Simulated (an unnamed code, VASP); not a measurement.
## Sc5Ge4 in VASP and in the unnamed code

File INCAR:

```
PREC = Accurate
ENCUT = 520
EDIFF = 1E-6
ISMEAR = -1
SIGMA = 0.0169
LREAL = F
LASPH = T
NELM = 80
ALGO = Normal
ISIF = 2
LWAVE = F
LCHARG = F
GGA = PE
NBANDS = 66
```

The input KPOINTS:

```
Automatic mesh
0
Gamma
  7 7 7
```

POSCAR

```
Sc5Ge4
1.0
    0.0000000000      0.0000000000      3.5025300000
    5.0029220000     -5.0029220000      1.7512650000
    5.0029220000      5.0029220000     -1.7512650000
Sc Ge
5 4
Direct
    0.0000000000      0.0000000000      0.0000000000
    0.3682000000      0.9368000000      0.6732000000
    0.3050000000      0.3268000000      0.9368000000
    0.6318000000      0.0632000000      0.3268000000
    0.6950000000      0.6732000000      0.0632000000
    0.2840000000      0.7678000000      0.3358000000
    0.0518000000      0.6642000000      0.7678000000
    0.7160000000      0.2322000000      0.6642000000
    0.9482000000      0.3358000000      0.2322000000
```

Input for the unnamed code:

```yaml
crystal:
  lattice:
    - [0.0, 0.0, 3.50253]
    - [5.002922, -5.002922, 1.751265]
    - [5.002922, 5.002922, -1.751265]
  atoms:
    - { symbol: Sc, position: [0.0, 0.0, 0.0] }
    - { symbol: Ge, position: [0.284, 0.7678, 0.3358] }
    - { symbol: Ge, position: [0.0518, 0.6642, 0.7678] }
    - { symbol: Ge, position: [0.716, 0.2322, 0.6642] }
    - { symbol: Ge, position: [0.9482, 0.3358, 0.2322] }
    - { symbol: Sc, position: [0.3682, 0.9368, 0.6732] }
    - { symbol: Sc, position: [0.305, 0.3268, 0.9368] }
    - { symbol: Sc, position: [0.6318, 0.0632, 0.3268] }
    - { symbol: Sc, position: [0.695, 0.6732, 0.0632] }
  symmetry: { tolerance: 0.0003 }
kpoints:
  mp_grid: { grid: [7, 7, 7], shift: [0, 0, 0] }
  band_path:
    path:
      - [0.0, 0.0, 0.0]
      - [0.0, 0.0, 0.5]
      - [0.0, 0.5, 0.5]
      - [0.0, 0.0, 0.0]
      - [0.56126695, 0.28063348, -0.28063348]
      - [0.43873305, 0.71936652, 0.28063348]
      - [0.0, 0.5, 0.5]
      - [0.0, 0.0, 0.5]
      - [0.5, 0.25, 0.25]
      - [0.5, 0.5, 0.0]
      - [0.0, 0.0, 0.0]
    npoints: 6
magnetization:
  spin_polarized: false
scf:
  occupations: { method: fermi_dirac, width: 0.0169 }
  lower_state_search: "off"
  max_iter: 200
hamiltonian:
  pseudopotentials: { kind: paw }
  xc: pbe
basis:
  ecutwfc: 420
  fft_grid_basis: typed
output:
  forces: true
  stress: true
  eigenvalues: true
  bader: true
  populations: true
  elf: true
  write_potential: true
  volumetric_format: npy
  dos:
    e_range: [-12, 8]
    de: 0.05
    projected: { site_lists: { Ge: [Ge], Sc: [Sc] } }
checkpoint:
  read: saved_state
```

Alike in both runs: task single point; functional PBE; k mesh 7 × 7 × 7; occupations fermi-dirac, width 0.0169 eV; no spin polarisation.

```csv
,VASP,unnamed code
version,VASP 6.6.1,unnamed code
potentials or method,"VASP PAW PBE potentials, release 64 (Sc_sv, Ge_d)",PAW plane waves
plane-wave cutoff (eV),520,420
valence electrons in the cell,111,111
```

The unnamed code gave:

```
pressure (GPa)                     : 15.0
rms of the force components (eV/Å) : 0.284
```

Which values does VASP return?

Pressure (GPa): 15.2; rms of the force components (eV/Å): 0.287.
